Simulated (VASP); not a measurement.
Set up this calculation in VASP 6.6.1, as the native input.

| Quantity | Value |
| --- | --- |
| Task | single point |
| Functional | LDA |
| Potentials or basis | VASP PAW LDA potentials, release 64 (Ta_pv) |
| Cutoff | 500 eV |
| k mesh | 11 × 11 × 6 |
| Occupations | fermi-dirac, width 0.05 eV |
| Spin | no spin polarisation |
| Dipole correction | no |
| Further INCAR settings | ALGO = Normal; EDIFF = 1e-06; NBANDS = 18 |

The structure of Ta lies in POSCAR:

```
Ta
1.0
    2.9003720000      0.0000000000      0.0000000000
   -1.4501860000      2.5117960000      0.0000000000
    0.0000000000      0.0000000000      5.1662740000
Ta
2
Direct
    0.6666666667      0.3333333333      0.7500000000
    0.3333333333      0.6666666667      0.2500000000
```

This isn't the form of Ta at room conditions, which is bcc.

One way to write it, as run:

INCAR

```
PREC     = Accurate       # precision mode
ENCUT    = 500            # plane-wave cutoff, eV
EDIFF    = 1E-6           # SCF threshold, eV
ISMEAR   = -1             # smearing method
SIGMA    = 0.05           # smearing width, eV
LREAL    = F              # projectors in reciprocal space
LASPH    = T              # aspherical terms in the spheres
NELM     = 120            # most SCF steps
ALGO     = Normal         # electronic algorithm
ISIF     = 2              # what is computed and relaxed
LWAVE    = F              # write WAVECAR
LCHARG   = F              # write CHGCAR
GGA      = CA             # functional
NBANDS   = 18             # bands
GGA_COMPAT= F
```

KPOINTS

```
regular mesh
0
Gamma
  11 11 6
```

Potentials or basis: VASP PAW LDA potentials, release 64 (Ta_pv).

Command:

```sh
$ cat potpaw_LDA.64/Ta_pv/POTCAR > POTCAR
$ mpirun -np 1 vasp_std > vasp.out
```

Results of the run:

| Property | Result |
| --- | --- |
| Pressure | -11.2 GPa |
| Band gap on the k mesh | zero (bands 11 and 12 overlap by 2.23 eV) |

Caveat: the cell stands under tension; spin-orbit coupling is left out, which moves the levels of the heavy elements.

Run time: 26 s on 1 thread of Intel(R) Xeon(R) Processor (Emerald Rapids), with other jobs on the host, peak memory 0.16 GiB.
